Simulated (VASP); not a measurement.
Crystal: CsCl.

```
Cs Cl
1.0
     0.00000    3.50210    3.50210
     3.50210    0.00000    3.50210
     3.50210    3.50210    0.00000
Cs Cl
1 1
Direct
  0.00000 0.00000 0.00000
  0.50000 0.50000 0.50000
```

Base run:

* Program: VASP 6.6.1
* Functional: HSE06
* Potentials or basis: VASP PAW PBE potentials, release 64 (Cs_sv, Cl)
* Cutoff: 400 eV
* k mesh: 4 × 4 × 4
* Occupations: gaussian, width 0.01 eV
* Spin: no spin polarisation

Its results: band gap on the k mesh 6.16 eV (least direct gap 6.19 eV); pressure 0.2 GPa.

Task: The run is repeated on the same cell with these changes: functional from HSE06 to LDA; potentials or basis from VASP PAW PBE potentials, release 64 (Cs_sv, Cl) to VASP PAW LDA potentials, release 64 (Cs_sv, Cl); cutoff from 400 eV to 500 eV. What comes out?

Result: Band gap on the k mesh 4.49 eV (least direct gap 4.51 eV); pressure -1.6 GPa.

Caveats: spin-orbit coupling is left out, which moves the levels of the heavy elements; the PAW data sets were made with another functional, which shifts forces and pressure a little (at least some runs).

A k mesh can miss the band edges.

Wall time of the runs with 2 atoms in the input: LDA single point, 11 s; HSE06 single point, 8.1 min. They ran on one MPI rank of Intel Xeon Platinum 8259CL (Skylake/Cascade Lake). Launch command: `mpirun -np 1 vasp_std > vasp.out`. This isn't a like-for-like benchmark. The hosts were shared, so the times are rough.
